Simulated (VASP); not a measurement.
# Mg (P6_3/mmc) in VASP: a series of runs

The runs below take Mg through relaxation of cell and atoms, with PBEsol.

Everything below comes from runs of VASP 6.6.1. Logs are shortened: lines on timing, memory, paths and dates and some standing lists are left out, and cuts for length are marked.

**1. The cell of the first run**

It takes space group P6_3/mmc (No. 194, hexagonal). Conventional cell: a = 2.591 Å, b = 2.591 Å, c = 4.191 Å, α = 90.00°, β = 90.00°, γ = 120.00°. Mg (site symmetry -6m2) has 12 Mg at 2.57 to 2.59 Å within 3.4 Å.

**2. Relaxation of cell and atoms, PBEsol, target pressure 100 GPa, at which the enthalpy is minimised**

The input, INCAR:

```
SYSTEM = Mg
PREC     = Accurate       ! precision mode
ENCUT    = 600            ! plane-wave cutoff, eV
EDIFF    = 1E-7           ! SCF threshold, eV
ISMEAR   = 0              ! smearing method
SIGMA    = 0.1            ! smearing width, eV
LREAL    = .FALSE.        ! projectors in reciprocal space
LASPH    = .TRUE.         ! aspherical terms in the spheres
NELM     = 80             ! most SCF steps
ALGO     = Fast           ! electronic algorithm
ISIF     = 3              ! what is computed and relaxed
LWAVE    = .FALSE.        ! write WAVECAR
LCHARG   = .FALSE.        ! write CHGCAR
GGA      = PS             ! functional
IBRION   = 2              ! ionic algorithm
NSW      = 70             ! ionic steps
EDIFFG   = -0.004         ! ionic threshold
PSTRESS  = 1000.0
```

The input, KPOINTS:

```
regular mesh
0
G
  18 18 10
  0 0 0
```

The input, POSCAR:

```
Mg
1.0
    2.5910027770      0.0000000000      0.0000000000
   -1.2955013885      2.2438742262      0.0000000000
    0.0000000000      0.0000000000      4.1906685364
Mg
2
Direct
    0.3333333333      0.6666666667      0.2500000000
    0.6666666667      0.3333333333      0.7500000000
```

Potentials or basis: VASP PAW PBE potentials, release 64 (Mg).

Started as:

```sh
$ cat potpaw_PBE.64/Mg/POTCAR > POTCAR
$ mpirun -np 1 vasp_std > vasp.out
```

OUTCAR:

```text
SYSTEM = Mg
   PREC = Accurate
   ENCUT = 600
   EDIFF = 1E-7
   ISMEAR = 0
   LREAL = .FALSE.
   LASPH = .TRUE.
   NELM = 80
   ISIF = 3
   GGA = PS
   IBRION = 2
   NSW = 70
   EDIFFG = -0.004
   PSTRESS = 1000.0

 ion  position               nearest neighbor table
   1  0.333  0.667  0.250-   2 2.57   2 2.57   2 2.57   2 2.57   2 2.57   2 2.57   2 3.65   2 3.65
                             2 3.65   2 3.65   2 3.65   2 3.65
   2  0.667  0.333  0.750-   1 2.57   1 2.57   1 2.57   1 2.57   1 2.57   1 2.57   1 3.65   1 3.65
                             1 3.65   1 3.65   1 3.65   1 3.65

  LATTYP: Found a hexagonal cell.
 ALAT       =     2.5910027770
 C/A-ratio  =     1.6173925299

  Lattice vectors:

 A1 = (   2.5910027770,   0.0000000000,   0.0000000000)
 A2 = (  -1.2955013885,   2.2438742262,   0.0000000000)
 A3 = (   0.0000000000,   0.0000000000,   4.1906685364)

Analysis of symmetry for initial positions (statically):
=====================================================================
 Subroutine PRICEL returns:
 Original cell was already a primitive cell.

 Routine SETGRP: Setting up the symmetry group for a
 hexagonal supercell.

 Subroutine GETGRP returns: Found 24 space group operations
 (whereof 12 operations were pure point group operations)
 out of a pool of 24 trial point group operations.

The static configuration has the point symmetry D_3d.
 The point group associated with its full space group is D_6h.

Analysis of symmetry for dynamics (positions and initial velocities):
=====================================================================
 Subroutine PRICEL returns:
 Original cell was already a primitive cell.

 Routine SETGRP: Setting up the symmetry group for a
 hexagonal supercell.

 Subroutine GETGRP returns: Found 24 space group operations
 (whereof 12 operations were pure point group operations)
 out of a pool of 24 trial point group operations.

The dynamic configuration has the point symmetry D_3d.
 The point group associated with its full space group is D_6h.

 Subroutine INISYM returns: Found 24 space group operations
 (whereof 12 operations are pure point group operations),
 and found     1 'primitive' translations

----------------------------------------------------------------------------------------

                                     Primitive cell

  volume of cell :      24.3641

  direct lattice vectors                    reciprocal lattice vectors
     2.591002777  0.000000000  0.000000000     0.385950956  0.222828889  0.000000000
    -1.295501388  2.243874226  0.000000000     0.000000000  0.445657777  0.000000000
     0.000000000  0.000000000  4.190668536     0.000000000  0.000000000  0.238625411

  length of vectors
     2.591002777  2.591002777  4.190668536     0.445657777  0.445657777  0.238625411

  position of ions in fractional coordinates (direct lattice)
     0.333333333  0.666666667  0.250000000
     0.666666667  0.333333333  0.750000000

  ion indices of the primitive-cell ions
   primitive index   ion index
                 1           1
                 2           2

----------------------------------------------------------------------------------------

 KPOINTS: regular mesh

Automatic generation of k-mesh.
 Grid dimensions read from file:
 generate k-points for:   18   18   10

 Generating k-lattice:

  Cartesian coordinates                     Fractional coordinates (reciprocal lattice)
     0.021441720  0.012379383  0.000000000     0.055555556  0.000000000  0.000000000
     0.000000000  0.024758765  0.000000000     0.000000000  0.055555556  0.000000000
     0.000000000  0.000000000  0.023862541     0.000000000  0.000000000  0.100000000

  Length of vectors
     0.024758765  0.024758765  0.023862541

  Shift w.r.t. Gamma in fractional coordinates (k-lattice)
     0.000000000  0.000000000  0.000000000

 Subroutine IBZKPT returns following result:
 ===========================================

 Found    222 irreducible k-points:

 Following reciprocal coordinates:
            Coordinates               Weight
  0.000000  0.000000  0.000000      1.000000
  0.055556  0.000000  0.000000      6.000000
  0.111111  0.000000  0.000000      6.000000
  0.166667  0.000000  0.000000      6.000000
  0.222222  0.000000  0.000000      6.000000
  0.277778  0.000000  0.000000      6.000000
[... 16 lines left out ...]
  0.333333  0.111111  0.000000     12.000000
  0.388889  0.111111  0.000000     12.000000
 [... further k-points ...]
   k-points           NKPTS =    222   k-points in BZ     NKDIM =    222   number of bands    NBANDS=      6
   number of dos      NEDOS =    301   number of ions     NIONS =      2
   total plane-waves  NPLWV =  20736
   dimension x,y,z NGX =    24 NGY =   24 NGZ =   36
   dimension x,y,z NGXF=    48 NGYF=   48 NGZF=   72
   ions per type =               2
   NGX,Y,Z   is equivalent  to a cutoff of  15.40, 15.40, 14.28 a.u.
   NGXF,Y,Z  is equivalent  to a cutoff of  30.80, 30.80, 28.56 a.u.
 SYSTEM =  Mg
   PREC   = accura    normal or accurate (medium, high low for compatibility)
   ISTART =      0    job   : 0-new  1-cont  2-samecut
   ICHARG =      2    charge: 1-file 2-atom 10-const
   ISPIN  =      1    spin polarized calculation?
   LNONCOLLINEAR =      F non collinear calculations
   LSORBIT =      F    spin-orbit coupling
   LASPH  =      T    aspherical Exc in radial PAW
   ENCUT  =  600.0 eV  44.10 Ry    6.64 a.u.   5.17  5.17  8.37*2*pi/ulx,y,z
   NELM   =     80;   NELMIN=  2; NELMDL= -5     # of ELM steps
   EDIFF  = 0.1E-06   stopping-criterion for ELM
   LREAL  =      F    real-space projection
   EDIFFG = -.4E-02   stopping-criterion for IOM
   NSW    =     70    number of steps for IOM
   IBRION =      2    ionic relax: 0-MD 1-quasi-New 2-CG
   NFREE  =      1    steps in history (QN), initial steepest desc. (CG)
   ISIF   =      3    stress and relaxation
   ISYM   =      2    0-nonsym 1-usesym 2-fastsym
   POTIM  = 0.5000    time-step for ionic-motion
   TEBEG  =    0.0;   TEEND  =   0.0 temperature during run
   PSTRESS= 1000.0 pullay stress
   NELECT =       4.0000    total number of electrons
   NUPDOWN=      -1.0000    fix difference up-down
   EMIN   =  10.00;   EMAX   =-10.00  energy-range for DOS
   EFERMI =   0.00;   METHOD = LEGACY
   ISMEAR =     0;   SIGMA  =   0.10  broadening in eV -4-tet -1-fermi 0-gaus
   EFERMI_NEDOS =   21; number of points for ismear=-14 and -15
   IALGO  =     68    algorithm
   IMIX   =      4    mixing-type and parameters
     AMIX     =   0.40;   BMIX     =  1.00
     AMIX_MAG =   1.60;   BMIX_MAG =  1.00
  volume/ion in A,a.u.               =      12.18        82.21
  Fermi-wavevector in a.u.,A,eV,Ry     =   0.896420  1.693988 10.933220  0.803569
  Thomas-Fermi vector in A             =   2.018876
   LORBIT       =      0    0 simple, 1 ext, 2 COOP (PROOUT), +10 PAW based schemes
   GGA     = PS    functional components
   LHFCALC =     F    Hartree Fock is set to
   AEXX    =    0.0000 exact exchange contribution
   IVDW    =     0    specifies the selected vdW correction
   LEPSILON=     F    determine dielectric tensor
   LRPA    =     F    only Hartree local field effects (RPA)
 conjugate gradient relaxation of ions
 non-spin polarized calculation
 RMM-DIIS sequential band-by-band and
 Gauss-broadening in eV      SIGMA  =   0.10
  energy-cutoff  :      600.00
  volume of cell :       24.36
 maximum number of plane-waves:       827
 NGX is ok and might be reduce to    24

--------------------------------------- Ionic step        1  -------------------------------------------

 number of electron       4.0000000 magnetization

 Free energy of the ion-electron system (eV)
  ---------------------------------------------------
  ext. energy  EPLUGINS =         0.00000000
  ---------------------------------------------------
  free energy    TOTEN  =        -0.46389720 eV

  energy without entropy =       -0.46138727  energy(sigma->0) =       -0.46264224

------------------------ aborting loop because EDIFF is reached ----------------------------------------

  FORCE on cell =-STRESS in cart. coord.  units (eV):
  Direction    XX          YY          ZZ          XY          YZ          ZX
  --------------------------------------------------------------------------------------
  -------------------------------------------------------------------------------------
  Total       11.6918163     11.6918163     11.6941110      0.0000000     -0.0000000      0.0000000
  in kB      768.8522099    768.8522099    769.0031043      0.0000000     -0.0000000      0.0000000
  external PRESSURE =    -231.0974920 kB  Pullay stress =    1000.0000000 kB
[... 289 lines left out ...]
  enthalpy is  TOTEN    =        14.6083649546 eV   P V=       14.0982439253

--------------------------------------- Ionic step        9  -------------------------------------------

 number of electron       4.0000000 magnetization

 Free energy of the ion-electron system (eV)
  ---------------------------------------------------
  ext. energy  EPLUGINS =         0.00000000
  ---------------------------------------------------
  free energy    TOTEN  =         0.51262728 eV

  energy without entropy =        0.51506652  energy(sigma->0) =        0.51384690

 E-fermi :   7.6391     XC(G=0): -11.1089

 val. band max:        7.5927007075   @ k =   0.3333   0.0000   0.0000
 cond. band min:       7.6567759810   @ k =   0.2222   0.2222   0.1000
 fundamental gap:      0.0640752735
 Fermi energy:         7.6390618399

 k-point     1 :       0.0000    0.0000    0.0000
  band No.  band energies     occupation
      1      -2.8987      2.00000
      2       4.8395      2.00000
      3       6.3936      2.00000
      4      23.1555      0.00000
      5      23.1555      0.00000
      6      24.2310      0.00000

 k-point     2 :       0.0556    0.0000    0.0000
  band No.  band energies     occupation
      1      -2.8000      2.00000
      2       4.9148      2.00000
      3       6.4832      2.00000
      4      21.4463      0.00000
      5      22.7643      0.00000
      6      24.0460      0.00000
[... 190 lines left out ...]
 k-point    24 :       0.3889    0.1111    0.0000
  band No.  band energies     occupation
      1       3.2621      2.00000
      2       6.3177      2.00000
      3       9.9931      0.00000
      4      11.5153      0.00000
      5      13.1070      0.00000
      6      14.0373      0.00000

 [... further k-points ...]

------------------------ aborting loop because EDIFF is reached ----------------------------------------

  FORCE on cell =-STRESS in cart. coord.  units (eV):
  Direction    XX          YY          ZZ          XY          YZ          ZX
  --------------------------------------------------------------------------------------
  -------------------------------------------------------------------------------------
  Total       14.0949225     14.0949225     14.0962491      0.0000000      0.0000000      0.0000000
  in kB      999.9428165    999.9428166   1000.0369299      0.0000000      0.0000000      0.0000000
  external PRESSURE =      -0.0258124 kB  Pullay stress =    1000.0000000 kB
[... 17 lines left out ...]
  FREE ENERGIE OF THE ION-ELECTRON SYSTEM (eV)
  ---------------------------------------------------
  free  energy   TOTEN  =         0.5126272838 eV

  energy  without entropy=        0.5150665156  energy(sigma->0) =        0.51384690

  enthalpy is  TOTEN    =        14.6083558714 eV   P V=       14.0957285876

 reached required accuracy - stopping structural energy minimisation
```

Wall time 2.6 min (1 thread of Intel Xeon (Emerald Rapids), shared host); peak memory 0.2 GiB.

Results:

- Free energy: 0.5126 eV
- Relaxed volume: 11.29 Å³/atom
- Relaxed cell: a = 2.525 Å, b = 2.525 Å, c = 4.089 Å, α = 90.00°, β = 90.00°, γ = 120.00°
- Space group after relaxing (to 0.1 Å): P6_3/mmc (No. 194)
- Energy change on relaxing (the run minimises the enthalpy): +488.3 meV/atom
- Ionic steps: 9
- Pressure after relaxing: 100.0 GPa
- Band gap on the k mesh: zero (bands 2 and 3 overlap by 2.22 eV)

The path:
```tsv
step	energy change (eV)	largest force (eV/Å)	pressure (GPa)	volume (Å³)
1	0.0000	0.0000	76.89	24.36
2	4.3154	0.0000	183.62	18.68
3	0.9018	0.0000	98.21	22.70
4	0.9688	0.0000	99.82	22.60
5	0.9904	0.0000	100.33	22.56
6	0.9491	0.0000	99.34	22.63
7	0.9744	0.0000	99.95	22.59
8	0.9740	0.0000	99.94	22.59
9	0.9765	0.0000	100.00	22.58
```

Final structure:
```
Mg
1.0
     2.52531    0.00000    0.00000
    -1.26265    2.18698    0.00000
     0.00000    0.00000    4.08920
Mg
2
Direct
  0.33333 0.66667 0.25000
  0.66667 0.33333 0.75000
```

Levels at points of the mesh, in eV from the Fermi level:
| k point | band 1 | band 2 | band 3 | band 4 | band 5 | band 6 |
| --- | --- | --- | --- | --- | --- | --- |
| (0.00, 0.00, 0.00) | -10.54 | -2.80 | -1.25 | 15.52 | 15.52 | 16.59 |
| (0.50, 0.00, 0.00) | -3.49 | -2.79 | 3.02 | 4.14 | 5.03 | 6.00 |
| (0.00, 0.00, 0.50) | -8.30 | -8.30 | 7.48 | 7.48 | 16.35 | 16.35 |
| (0.50, 0.00, 0.50) | -1.84 | -1.84 | -0.35 | -0.35 | 10.50 | 10.50 |

Caveat: the cell is relaxed towards a set pressure, so the run minimises the enthalpy, not the energy; the PAW data sets were made with another functional, which shifts forces and pressure a little.

(Continued in part 2 of 2.)

The gap in the log of VASP goes by the Fermi energy; the results here count the filled bands.